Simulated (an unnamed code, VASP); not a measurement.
**Two plane-wave programs on Sr2AlO**

The input INCAR:

```
PREC     = Accurate       # precision mode
ENCUT    = 600            # plane-wave cutoff, eV
EDIFF    = 1E-7           # SCF threshold, eV
ISMEAR   = 0              # smearing method
SIGMA    = 0.2            # smearing width, eV
LREAL    = F              # projectors in reciprocal space
LASPH    = T              # aspherical terms in the spheres
NELM     = 120            # most SCF steps
ALGO     = Normal         # electronic algorithm
ISIF     = 3              # what is computed and relaxed
LWAVE    = F              # write WAVECAR
LCHARG   = F              # write CHGCAR
GGA      = PE             # functional
IBRION   = 2              # ionic algorithm
NSW      = 80             # ionic steps
EDIFFG   = -0.025         # ionic threshold
GGA_COMPAT= F            
NELMIN   = 4
```

The input KPOINTS:

```
Automatic mesh
0
Gamma
  6 4 4
```

File POSCAR:

```
Sr2AlO
1.0
    0.0294075580     -3.7335073693      0.0170221693
   -6.3410459572      0.0484423081     -0.0418674007
   -0.0558043824      0.0373743010     -8.2172896296
Sr Al O
4 2 2
Direct
    0.4957853280      0.7430503344      0.1164285337
    0.5169531948      0.2467435561      0.8517777036
    1.0099719074      0.2340925034      0.2333933808
    0.9726015460      0.7679167841      0.7562047761
    0.5294128524      1.0141849078      0.5151277160
    0.4678851802      0.5155466796      0.5029500803
    0.9827762624      1.0013169066      1.0106827962
    1.0246137289      0.4771483280      1.0134350133
```

Input for the unnamed code:

```yaml
crystal:
  lattice:
    - [0.029407558, -3.7335073693, 0.0170221693]
    - [-6.3410459572, 0.0484423081, -0.0418674007]
    - [-0.0558043824, 0.037374301, -8.2172896296]
  atoms:
    - { symbol: Sr, position: [0.495785328, 0.7430503344, 0.1164285337] }
    - { symbol: Sr, position: [0.5169531948, 0.2467435561, 0.8517777036] }
    - { symbol: Sr, position: [1.0099719074, 0.2340925034, 0.2333933808] }
    - { symbol: Sr, position: [0.972601546, 0.7679167841, 0.7562047761] }
    - { symbol: Al, position: [0.5294128524, 1.0141849078, 0.515127716] }
    - { symbol: Al, position: [0.4678851802, 0.5155466796, 0.5029500803] }
    - { symbol: O, position: [0.9827762624, 1.0013169066, 1.0106827962] }
    - { symbol: O, position: [1.0246137289, 0.477148328, 1.0134350133] }
basis:
  ecutwfc: 420
kpoints:
  mp_grid: { grid: [6, 4, 4] }
hamiltonian:
  xc: pbe
scf:
  occupations: { method: gaussian, width: 0.2 }
  lower_state_search: "off"
output:
  forces: true
  stress: true
  eigenvalues: true
relax:
  adjacent_minimum: "off"
  f_tol: 0.025
  max_steps: 60
  cell: { stress_tol: 0.25 }
```

Change from the starting cell: cell x1, atoms moved at random (sigma 0.1 Å) and cell strained at random (1.5 %), then relaxed without symmetry.

Alike in both runs: task relaxation of cell and atoms; functional PBE; k mesh 6 × 4 × 4; occupations gaussian, width 0.2 eV; no spin polarisation.

```csv
,VASP,unnamed code
version,VASP 6.6.1,unnamed code
potentials or method,"VASP PAW PBE potentials, release 64 (Sr_sv, Al, O), cutoff 600 eV","scalar-relativistic, plane waves, PAW"
valence electrons in the cell,58,58
```

The unnamed code gave:

| Property | Result |
| --- | --- |
| gap on the k mesh at the Fermi level, each at its own relaxed structure (eV) | none |
| relaxed volume (Å³/atom) | 24.92 |
| relaxed length of the cell vector where the two differ most in proportion (Å) | 6.321 |

**Question.** Which values does VASP return?

**Answer.** gap on the k mesh at the Fermi level, each at its own relaxed structure (eV): none; relaxed volume (Å³/atom): 25.05; relaxed length of the cell vector where the two differ most in proportion (Å): 6.340.

A gap of «none» marks a metal or a gap that the smearing closes.

How long it took:

- unnamed code: 56 s of wall time on 1 thread of an AMD EPYC 9R45 (Zen 5), started by `dft run input.yaml --threads 1 --pin off --max-ram 2560MiB --backend cpu --events-out ev --progress --plain --runs-dir out`.

Each time is that of a single run on a host shared with other jobs, which can slow it. The unnamed code's time covers its whole relaxation, of 5 steps. The unnamed code was a development build. These times show the scale of the cost.
